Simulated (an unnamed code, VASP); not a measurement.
## Two plane-wave programs on Sb

INCAR

```
SYSTEM = Sb
PREC = Accurate ; ENCUT = 520
EDIFF = 1E-7 ; ISMEAR = -1
SIGMA = 0.05 ; LREAL = .FALSE.
LASPH = .TRUE. ; NELM = 150
ALGO = Normal ; ISIF = 2
LWAVE = .FALSE. ; LCHARG = .TRUE.
MAGMOM = 0 0 0 0 0 0 0 0 0 0 0 0 ; LORBIT = 11
LSORBIT = .TRUE. ; GGA_COMPAT = .FALSE.
LORBMOM = .TRUE. ; GGA = PS
LVHAR = .TRUE. ; NBANDS = 34
```

File KPOINTS:

```
regular mesh
0
G
  7 7 7
  0 0 0
```

File POSCAR:

```
Sb
1.0
   -4.0300106443      4.0300106443      2.0254867038
    4.0300106443     -4.0300106443      2.0254867038
    4.0300106443      4.0300106443     -2.0254867038
Sb
4
Direct
    0.6512630600      0.1512630600      0.8025261200
    0.1512630600      0.3487369400      0.5000000000
    0.3487369400      0.8487369400      0.1974738800
    0.8487369400      0.6512630600      0.5000000000
```

The input input.yaml:

```yaml
crystal:
  lattice:
    - [-4.0300106443, 4.0300106443, 2.0254867038]
    - [4.0300106443, -4.0300106443, 2.0254867038]
    - [4.0300106443, 4.0300106443, -2.0254867038]
  atoms:
    - { symbol: Sb, position: [0.65126306, 0.15126306, 0.80252612] }
    - { symbol: Sb, position: [0.15126306, 0.34873694, 0.5] }
    - { symbol: Sb, position: [0.34873694, 0.84873694, 0.19747388] }
    - { symbol: Sb, position: [0.84873694, 0.65126306, 0.5] }
hamiltonian:
  xc: pbesol
  pseudopotentials: { kind: paw_fr }
magnetization:
  noncollinear: true
  spin_orbit: true
kpoints:
  mp_grid: { grid: [7, 7, 7] }
  band_path:
    path:
      - [[0.0, 0.0, 0.0], [0.0, 0.0, 0.5], [-0.5, 0.5, 0.5], [0.0, 0.0, 0.0], [0.3131518991, 0.3131518991, -0.3131518991], [0.25, 0.25, 0.25], [0.0, 0.5, 0.0], [-0.3131518991, 0.6868481009, 0.3131518991], [-0.5, 0.5, 0.5]]
      - [[0.0, 0.0, 0.5], [0.25, 0.25, 0.25]]
    npoints: 14
scf:
  occupations: { method: fermi_dirac, width: 0.05 }
  n_extra_bands: 10
output:
  forces: true
  stress: true
  eigenvalues: true
  fatbands: false
```

Alike in both runs: functional PBEsol; k mesh 7 × 7 × 7; occupations fermi-dirac, width 0.05 eV; non-collinear spin, spin-orbit coupling.

|  | VASP | unnamed code |
| --- | --- | --- |
| version | VASP 6.6.1 | unnamed code |
| potentials or method | VASP PAW PBE potentials, release 64 (Sb) | unnamed-code PAW |
| plane-wave cutoff (eV) | 520 | 420 |
| valence electrons in the cell | 20 | 60 |
| task | single point | band structure |

The unnamed code gave:

- pressure (GPa): -0.6
- rms of the force components (eV/Å): 0.009

Problem. Estimate VASP's values.

Solution. Pressure (GPa): -0.5; rms of the force components (eV/Å): 0.016.

VASP's potentials were made for PBE, not for PBEsol. Atom by atom the forces differ by 0.007 eV/Å (rms over components). VASP's potentials hold 20 valence electrons a cell and the unnamed code's 60, so a difference there can come from the potentials and not from the codes.

How long it took:

|  | VASP | unnamed code |
| --- | --- | --- |
| wall time | not given | 125 s |
| run on | 1 core | 2 threads |
| processor | Intel Xeon Platinum 8488C (Sapphire Rapids) | Arm Neoverse V2 |
| launch command | `mpirun -np 1 vasp_ncl > vasp.out` | `dft run input.yaml --threads 2 --pin off --max-ram 5632MiB --backend cpu --events-out ev --progress --plain --runs-dir out` |

Each time is that of a single run on a host shared with other jobs, which can slow it. A run may also have computed things that aren't shown. The unnamed code was a development build.
